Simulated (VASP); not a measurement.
Input of a VASP 6.6.1 run:

File INCAR:

```
PREC = Accurate
ENCUT = 520
EDIFF = 1E-7
ISMEAR = 0
SIGMA = 0.15
LREAL = False
LASPH = True
NELM = 150
ALGO = Normal
ISIF = 2
LWAVE = False
LCHARG = False
ISPIN = 2
MAGMOM = 0 0.625 0.625 0.625
LORBIT = 11
NUPDOWN = 1.875
LMAXMIX = 4
GGA = PE
NBANDS = 28
```

KPOINTS

```
regular mesh
0
Gamma
  14 14 14
```

The input POSCAR:

```
AlNi3
1.0
    0.0000000000      2.7779734381      2.7779734381
    2.7779734381      0.0000000000      2.7779734381
    2.7779734381      2.7779734381      0.0000000000
Al Ni
1 3
Direct
    0.5000000000      0.5000000000      0.5000000000
    0.2500000000      0.2500000000      0.2500000000
    0.0000000000      0.0000000000      0.0000000000
    0.7500000000      0.7500000000      0.7500000000
```

Potentials or basis: VASP PAW PBE potentials, release 64 (Al, Ni).

Launch:

```console
$ cat potpaw_PBE.64/Al/POTCAR potpaw_PBE.64/Ni/POTCAR > POTCAR
$ mpirun -np 1 vasp_std > vasp.out
```

Question: What does it give for the pressure?

Answer: 15.9 GPa.

Caveat: the cell stands under pressure; the total moment is fixed, so each spin has its own Fermi level and the state may be an excited one.

The PBE single point behind this (4 atoms in its input) took 2.1 min of wall time on one MPI rank of AMD EPYC 9R45 (Zen 5). The host was shared with other jobs.
